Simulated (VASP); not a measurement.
# Al24H3NO36 in VASP: a series of runs, part 2 of 2

VASP 6.6.1. The steps go on from the part before.

### 3 Single point, PBE+D3(BJ)

The input, INCAR:

```
PREC = Accurate ; ENCUT = 520
EDIFF = 1E-6 ; ISMEAR = 0
SIGMA = 0.03 ; LREAL = Auto
LASPH = T ; NELM = 120
ALGO = Normal ; ISIF = 2
LWAVE = F ; LCHARG = F
GGA = PE ; IVDW = 12
NBANDS = 186 ; GGA_COMPAT = F
NELMDL = -8
```

The input, KPOINTS:

```
Automatic mesh
0
Gamma
  1 1 1
```

The input, POSCAR:

```
Al24H3NO36
1.0
    9.5180000000      0.0000000000      0.0000000000
   -4.7590000000      8.2428300000      0.0000000000
    0.0000000000      0.0000000000     21.5063460000
Al O N H
24 36 1 3
Direct
    0.0000000000      0.0000000000      0.2169200000
    0.3358002900      0.1672011500      0.3027867900
   -0.0027706600     -0.0012721400      0.3547270200
    0.3333330000      0.1666670000      0.1162450000
    0.1666670000      0.3333330000      0.1941760000
    0.1676727600      0.3361102900      0.3166405400
    0.0000000000      0.5000000000      0.2169200000
    0.3343070000      0.6649978300      0.3054144400
   -0.0013319500      0.5001128000      0.3600771300
    0.3333330000      0.6666670000      0.1162450000
    0.1666670000      0.8333330000      0.1941760000
    0.1662396100      0.8333209200      0.3179337100
    0.5000000000      0.0000000000      0.2169200000
    0.8327108200      0.1672435900      0.3059597400
    0.5005405200      0.0004188800      0.3601464200
    0.8333330000      0.1666670000      0.1162450000
    0.6666670000      0.3333330000      0.1941760000
    0.6642880900      0.3349950800      0.3173118700
    0.5000000000      0.5000000000      0.2169200000
    0.8285008600      0.6644576800      0.3052058000
    0.5086276700      0.5095833300      0.3847239600
    0.8333330000      0.6666670000      0.1162450000
    0.6666670000      0.8333330000      0.1941760000
    0.6637188800      0.8294862400      0.3172398400
    0.1531200000      0.0000000000      0.1552100000
    0.0000000000      0.1531200000      0.1552100000
    0.3468800000      0.3468800000      0.1552100000
    0.4932547600      0.1751712000      0.3587620500
    0.3301127500      0.3255462400      0.3595748400
    0.1811061200      0.0088619500      0.3581070400
    0.0100035000      0.3350505000      0.2585933600
    0.1651517600      0.1760067100      0.2587824300
    0.3205161600      0.4862362400      0.2573731500
    0.1531200000      0.5000000000      0.1552100000
    0.0000000000      0.6531200000      0.1552100000
    0.3468800000      0.8468800000      0.1552100000
    0.4934250600      0.6708297500      0.3572032200
    0.3247872200      0.8198828100      0.3589141000
    0.1795057800      0.5049110500      0.3593674800
    0.0106086000      0.8365772700      0.2593335200
    0.1642435600      0.6759526200      0.2586839500
    0.3233161900      0.9878213800      0.2580046400
    0.6531200000      0.0000000000      0.1552100000
    0.5000000000      0.1531200000      0.1552100000
    0.8468800000      0.3468800000      0.1552100000
    0.9977430700      0.1774764200      0.3589220700
    0.8225270800      0.3198170500      0.3590699000
    0.6802477200      0.0037911700      0.3589555200
    0.5110058500      0.3325535600      0.2566008000
    0.6641737600      0.1750870100      0.2588031300
    0.8236899400      0.4887525700      0.2582477700
    0.6531200000      0.5000000000      0.1552100000
    0.5000000000      0.6531200000      0.1552100000
    0.8468800000      0.8468800000      0.1552100000
    0.9936741800      0.6757089900      0.3590032800
    0.8220573500      0.8177525500      0.3593097900
    0.6755509400      0.5049413300      0.3570979700
    0.5112040300      0.8355378300      0.2582598400
    0.6667777400      0.6796144800      0.2562096600
    0.8269891800      0.9905878600      0.2596705600
    0.4963184300      0.4936724800      0.4725935400
    0.3852975100      0.3244228000      0.4421473800
    0.4291308900      0.5330324700      0.4936438000
    0.5949080900      0.5350385100      0.4933856100
```

Potentials or basis: VASP PAW PBE potentials, release 64 (Al, O, N, H).

On the command line:

```
$ cat potpaw_PBE.64/Al/POTCAR potpaw_PBE.64/O/POTCAR potpaw_PBE.64/N/POTCAR potpaw_PBE.64/H/POTCAR > POTCAR
$ mpirun -np 1 vasp_gam > vasp.out
```

It took 24 min on 1 thread of Oxide Virtual Turin-like, shared host; peak memory 1.5 GiB.

It converged, with:

```
Free energy                : -451.8286 eV
Largest force              : 6.994 eV/Å
Dispersion energy per atom : -0.155 eV
```

Forces in eV/Å, atoms in the order of the input:
```
Al  -0.021 -0.007 -2.574
Al  -0.253  0.240  0.470
Al   0.160  0.173  0.107
Al   0.038  0.040  6.564
Al   0.000  0.155 -0.563
Al   0.342 -0.075  0.410
Al  -0.008  0.029 -2.330
Al   0.036 -0.051  0.018
Al   0.040 -0.003  0.015
Al   0.018 -0.025  6.584
Al   0.050 -0.035 -0.486
Al  -0.054  0.102  0.050
Al   0.036 -0.014 -2.394
Al   0.079 -0.001  0.044
Al  -0.001 -0.027  0.021
Al  -0.004  0.014  6.587
Al  -0.094 -0.023 -0.479
Al  -0.033 -0.035 -0.044
Al  -0.033  0.050 -1.699
Al   0.015  0.056 -0.033
Al  -0.485  0.124 -1.139
Al  -0.054 -0.010  6.571
Al   0.071 -0.160 -0.483
Al  -0.008  0.000  0.002
O    1.870  0.471 -1.171
O   -1.362  1.395 -1.177
O   -0.536 -1.976 -1.332
O    0.084  0.046  0.054
O    0.728  0.500  1.151
O    0.080 -0.230 -0.118
O   -0.014  0.009 -0.033
O    0.004  0.021 -0.034
O   -0.032  0.013 -0.070
O    1.835  0.502 -1.285
O   -1.369  1.443 -1.182
O   -0.535 -1.902 -1.247
O   -0.105  0.271 -0.099
O    0.003 -0.050 -0.004
O   -0.034  0.070  0.001
O   -0.001 -0.035 -0.042
O   -0.004  0.009 -0.012
O    0.013  0.006 -0.029
O    1.951  0.501 -1.189
O   -1.364  1.323 -1.322
O   -0.517 -1.919 -1.238
O   -0.199 -0.006 -0.092
O   -0.066 -0.023 -0.006
O    0.034 -0.008 -0.005
O    0.069 -0.005 -0.049
O    0.005  0.009 -0.001
O   -0.016  0.004  0.017
O    1.958  0.528 -1.356
O   -1.470  1.406 -1.359
O   -0.464 -1.796 -1.281
O   -0.041 -0.007  0.000
O   -0.035 -0.075 -0.006
O    0.199  0.013  0.081
O    0.007  0.003 -0.011
O    0.013  0.004 -0.004
O   -0.029 -0.020 -0.030
N   -3.998 -3.899 -4.211
H    0.125  2.046  0.791
H   -1.050 -0.062  0.259
H    4.431  0.905  2.426
```

Levels at points of the mesh, in eV from the Fermi level:
```
           k point  band 145  band 146  band 147  band 148  band 149  band 150  band 151  band 152
(0.00, 0.00, 0.00)     -0.57     -0.54     -0.22     -0.22      0.22      0.64      0.66      0.66
```

Caveat: the k points lie up to 0.76 Å⁻¹ apart; there is no dipole correction, which matters where the two faces differ.

### 4 Single point, PBE+D3(BJ)

The input, INCAR:

```
PREC = Accurate ; ENCUT = 520
EDIFF = 1E-6 ; ISMEAR = 0
SIGMA = 0.03 ; LREAL = Auto
LASPH = True ; NELM = 120
ALGO = Normal ; ISIF = 2
LWAVE = False ; LCHARG = False
GGA = PE ; IVDW = 12
NBANDS = 186 ; GGA_COMPAT = False
NELMDL = -8
```

The input, KPOINTS:

```
regular mesh
0
Gamma
  1 1 1
```

The input, POSCAR:

```
Al24H3NO36
1.0
    9.5180000000      0.0000000000      0.0000000000
   -4.7590000000      8.2428300000      0.0000000000
    0.0000000000      0.0000000000     21.5063460000
Al O N H
24 36 1 3
Direct
    0.0000000000      0.0000000000      0.2169200000
    0.3359839100      0.1664702700      0.3020927700
   -0.0035353600     -0.0017246300      0.3539524800
    0.3333330000      0.1666670000      0.1162450000
    0.1666670000      0.3333330000      0.1941760000
    0.1671369800      0.3364585200      0.3164765600
    0.0000000000      0.5000000000      0.2169200000
    0.3342642000      0.6650530900      0.3055090900
   -0.0016602800      0.5002840700      0.3609070900
    0.3333330000      0.6666670000      0.1162450000
    0.1666670000      0.8333330000      0.1941760000
    0.1661117500      0.8333170000      0.3179741600
    0.5000000000      0.0000000000      0.2169200000
    0.8325240000      0.1674166300      0.3059609300
    0.5005662500      0.0004790000      0.3609970900
    0.8333330000      0.1666670000      0.1162450000
    0.6666670000      0.3333330000      0.1941760000
    0.6640592700      0.3351411700      0.3173495300
    0.5000000000      0.5000000000      0.2169200000
    0.8279424500      0.6641304500      0.3052373600
    0.5112162400      0.5124586000      0.3869820000
    0.8333330000      0.6666670000      0.1162450000
    0.6666670000      0.8333330000      0.1941760000
    0.6631871100      0.8291697100      0.3172559000
    0.1531200000      0.0000000000      0.1552100000
    0.0000000000      0.1531200000      0.1552100000
    0.3468800000      0.3468800000      0.1552100000
    0.4927056300      0.1748974300      0.3585478500
    0.3307973000      0.3264683200      0.3602250200
    0.1811481000      0.0097249000      0.3579122400
    0.0099499700      0.3348236700      0.2584666500
    0.1654067000      0.1761683100      0.2589026400
    0.3204493700      0.4858013700      0.2576127400
    0.1531200000      0.5000000000      0.1552100000
    0.0000000000      0.6531200000      0.1552100000
    0.3468800000      0.8468800000      0.1552100000
    0.4930603900      0.6704285100      0.3571425000
    0.3247186900      0.8201384500      0.3589613700
    0.1790581200      0.5049103000      0.3593347300
    0.0104357200      0.8368103400      0.2595129400
    0.1642568000      0.6761226300      0.2586686600
    0.3229268200      0.9875239400      0.2577856200
    0.6531200000      0.0000000000      0.1552100000
    0.5000000000      0.1531200000      0.1552100000
    0.8468800000      0.3468800000      0.1552100000
    0.9981059500      0.1776433000      0.3589062500
    0.8223617400      0.3198780200      0.3590985000
    0.6802068900      0.0038893200      0.3589498800
    0.5106137300      0.3324037500      0.2566087000
    0.6641678200      0.1753003400      0.2587395900
    0.8234373100      0.4887281700      0.2582078100
    0.6531200000      0.5000000000      0.1552100000
    0.5000000000      0.6531200000      0.1552100000
    0.8468800000      0.8468800000      0.1552100000
    0.9935724700      0.6759275200      0.3590774200
    0.8215005200      0.8173783200      0.3592594000
    0.6749589200      0.5048168900      0.3570054800
    0.5112153200      0.8354897100      0.2582235200
    0.6667267800      0.6797205100      0.2561002500
    0.8273982700      0.9908190200      0.2598668500
    0.4952092900      0.4917621000      0.4734810500
    0.3573755500      0.3047408900      0.4290220700
    0.4343759500      0.5364294100      0.4959736200
    0.5903662200      0.5190209200      0.4956393900
```

On the command line:

```
$ cat potpaw_PBE.64/Al/POTCAR potpaw_PBE.64/O/POTCAR potpaw_PBE.64/N/POTCAR potpaw_PBE.64/H/POTCAR > POTCAR
$ mpirun -np 1 vasp_gam > vasp.out
```

It took 25 min on 1 thread of Oxide Virtual Turin-like, shared host; peak memory 1.5 GiB.

The run converged. Its results:

| Item | Value |
| --- | --- |
| Free energy | -451.8386 eV |
| Largest force | 6.581 eV/Å |
| Dispersion energy per atom | -0.156 eV |

Forces on the atoms (eV/Å):
```
Al  -0.045 -0.036 -2.632
Al  -0.105 -0.004  0.362
Al   0.129  0.112  0.156
Al   0.044  0.036  6.556
Al  -0.040  0.158 -0.637
Al  -0.009 -0.093  0.336
Al  -0.036  0.041 -2.294
Al   0.036  0.006  0.067
Al   0.003  0.004  0.059
Al   0.016 -0.015  6.581
Al   0.064 -0.055 -0.495
Al  -0.049  0.083  0.077
Al   0.064 -0.028 -2.374
Al   0.055 -0.007  0.070
Al   0.012 -0.037  0.070
Al  -0.009  0.017  6.581
Al  -0.055 -0.015 -0.488
Al  -0.002  0.001  0.011
Al  -0.005  0.104 -1.726
Al   0.001  0.040  0.023
Al  -0.163  0.439 -0.366
Al  -0.055 -0.014  6.563
Al   0.064 -0.178 -0.481
Al  -0.004 -0.013  0.052
O    1.855  0.478 -1.155
O   -1.340  1.391 -1.153
O   -0.546 -1.973 -1.306
O    0.023  0.063  0.004
O    1.041  0.143  2.507
O    0.080 -0.171 -0.145
O    0.011  0.010 -0.042
O    0.054  0.096  0.045
O    0.008 -0.059  0.020
O    1.845  0.495 -1.269
O   -1.370  1.451 -1.176
O   -0.531 -1.907 -1.260
O   -0.139  0.215 -0.186
O   -0.007 -0.048 -0.030
O    0.026  0.030 -0.033
O    0.006 -0.020 -0.059
O    0.005  0.001 -0.022
O    0.009  0.016 -0.038
O    1.960  0.500 -1.182
O   -1.373  1.327 -1.322
O   -0.512 -1.920 -1.246
O   -0.145  0.027 -0.110
O   -0.052 -0.031 -0.033
O    0.033  0.005 -0.035
O   -0.004 -0.014 -0.007
O   -0.006  0.013 -0.017
O   -0.009 -0.008 -0.012
O    1.950  0.518 -1.348
O   -1.477  1.390 -1.353
O   -0.463 -1.786 -1.272
O   -0.027  0.000 -0.027
O   -0.023 -0.053 -0.043
O    0.186 -0.023 -0.040
O    0.003  0.004 -0.032
O    0.001 -0.005 -0.032
O   -0.017 -0.007 -0.046
N   -3.326 -2.088 -3.612
H   -0.599  0.861 -1.549
H   -0.899  0.054  0.300
H    3.861  0.480  2.243
```

Levels at points of the mesh, in eV from the Fermi level:
```
           k point  band 144  band 145  band 146  band 147  band 148  band 149  band 150  band 151  band 152  band 153
(0.00, 0.00, 0.00)     -0.58     -0.54     -0.50     -0.20     -0.20      0.26      0.67      0.69      0.70      2.91
```

Caveat: the k points lie up to 0.76 Å⁻¹ apart; there is no dipole correction, which matters where the two faces differ.

### 5 Overview

```csv
cell,largest force (eV/Å)
"as given, atomic positions A",7.51
"as given, atomic positions B",6.99
"as given, atomic positions C",6.58
```

Alike in all rows: task single point; level PBE+D3(BJ); potentials or basis VASP PAW PBE potentials, release 64 (Al, O, N, H); no spin polarisation; k mesh 1 × 1 × 1; cutoff (eV) 520; smearing gaussian 0.03 eV.

Caveats: all runs use coarse meshes; there is no dipole correction, which matters where the two faces differ.

Absolute energies hang on the potentials; compare differences alone.
